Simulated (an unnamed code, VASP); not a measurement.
Two plane-wave programs on K16S7O

INCAR

```
SYSTEM = K16S7O
  ALGO = Normal
  EDIFF = 1E-6
  EDIFFG = -0.03
  ENCUT = 520
  GGA = PE
  IBRION = 2
  ISIF = 2
  ISMEAR = -1
  KPAR = 2
  LASPH = .True.
  LCHARG = .False.
  LREAL = Auto
  LWAVE = .False.
  NELM = 60
  NSW = 60
  PREC = Accurate
  SIGMA = 0.01
```

The input KPOINTS:

```
k-points
0
Gamma
  2 2 2
  0 0 0
```

POSCAR

```
K16S7O
1.0
    0.0000000000      7.3910000000      7.3910000000
    7.3910000000      0.0000000000      7.3910000000
    7.3910000000      7.3910000000      0.0000000000
K O S
16 1 7
Direct
    0.1250000000      0.1250000000      0.1250000000
    0.1250000000      0.1250000000      0.6250000000
    0.1250000000      0.6250000000      0.1250000000
    0.1250000000      0.6250000000      0.6250000000
    0.6250000000      0.1250000000      0.1250000000
    0.6250000000      0.1250000000      0.6250000000
    0.6250000000      0.6250000000      0.1250000000
    0.6250000000      0.6250000000      0.6250000000
    0.3750000000      0.3750000000      0.3750000000
    0.3750000000      0.3750000000      0.8750000000
    0.3750000000      0.8750000000      0.3750000000
    0.3750000000      0.8750000000      0.8750000000
    0.8750000000      0.3750000000      0.3750000000
    0.8750000000      0.3750000000      0.8750000000
    0.8750000000      0.8750000000      0.3750000000
    0.8750000000      0.8750000000      0.8750000000
    0.0000000000      0.0000000000      0.0000000000
    0.0000000000      0.0000000000      0.5000000000
    0.0000000000      0.5000000000      0.0000000000
    0.0000000000      0.5000000000      0.5000000000
    0.5000000000      0.0000000000      0.0000000000
    0.5000000000      0.0000000000      0.5000000000
    0.5000000000      0.5000000000      0.0000000000
    0.5000000000      0.5000000000      0.5000000000
```

Input for the unnamed code:

```yaml
crystal:
  lattice:
    - [0.0, 7.391, 7.391]
    - [7.391, 0.0, 7.391]
    - [7.391, 7.391, 0.0]
  atoms:
    - { symbol: K, position: [0.125, 0.125, 0.125] }
    - { symbol: K, position: [0.125, 0.125, 0.625] }
    - { symbol: K, position: [0.125, 0.625, 0.125] }
    - { symbol: K, position: [0.125, 0.625, 0.625] }
    - { symbol: K, position: [0.625, 0.125, 0.125] }
    - { symbol: K, position: [0.625, 0.125, 0.625] }
    - { symbol: K, position: [0.625, 0.625, 0.125] }
    - { symbol: K, position: [0.625, 0.625, 0.625] }
    - { symbol: K, position: [0.375, 0.375, 0.375] }
    - { symbol: K, position: [0.375, 0.375, 0.875] }
    - { symbol: K, position: [0.375, 0.875, 0.375] }
    - { symbol: K, position: [0.375, 0.875, 0.875] }
    - { symbol: K, position: [0.875, 0.375, 0.375] }
    - { symbol: K, position: [0.875, 0.375, 0.875] }
    - { symbol: K, position: [0.875, 0.875, 0.375] }
    - { symbol: K, position: [0.875, 0.875, 0.875] }
    - { symbol: O, position: [0.0, 0.0, 0.0] }
    - { symbol: S, position: [0.0, 0.0, 0.5] }
    - { symbol: S, position: [0.0, 0.5, 0.0] }
    - { symbol: S, position: [0.0, 0.5, 0.5] }
    - { symbol: S, position: [0.5, 0.0, 0.0] }
    - { symbol: S, position: [0.5, 0.0, 0.5] }
    - { symbol: S, position: [0.5, 0.5, 0.0] }
    - { symbol: S, position: [0.5, 0.5, 0.5] }
kpoints:
  mp_grid: { grid: [2, 2, 2] }
scf:
  occupations: { method: fermi_dirac, width: 0.01 }
hamiltonian:
  xc: pbe
  pseudopotentials: { kind: paw }
output:
  forces: true
  stress: true
  populations: true
  efg:
    quadrupole_moments_barn: { K: 0.0603, O: -0.02558, S: -0.0694 }
    contact_densities: true
  write_density: true
  write_potential: true
  elf: true
  volumetric_format: npy
relax:
  f_tol: 0.03
  max_steps: 40
```

Alike in both runs: task relaxation of the atoms; functional PBE; k mesh 2 × 2 × 2; occupations fermi-dirac, width 0.01 eV; no spin polarisation.

```csv
,VASP,unnamed code
version,VASP 6.6.1,unnamed code
potentials or method,"VASP PAW PBE potentials, release 64 (K_sv, O, S)","plane-wave PAW, scalar-relativistic"
plane-wave cutoff (eV),520,420
valence electrons in the cell,192,192
```

|  | VASP | unnamed code | unnamed code less VASP |
| --- | --- | --- | --- |
| gap on the k mesh at the Fermi level, each at its own relaxed structure (eV) | 1.74 | 1.74 | -0.003 |

The unnamed code's warnings: stress scf threshold loose.

Cost of the runs:

- unnamed code: 201 s of wall time on 1 thread of an AMD EPYC 7571, started by `dft run input.yaml --threads 1 --pin off --max-ram 3072MiB --backend cpu --events-out ev --progress --plain --runs-dir out`.

Each time is that of a single run on a host shared with other jobs, which can slow it. The unnamed code's time covers its whole relaxation, of 3 steps. The unnamed code was a development build.
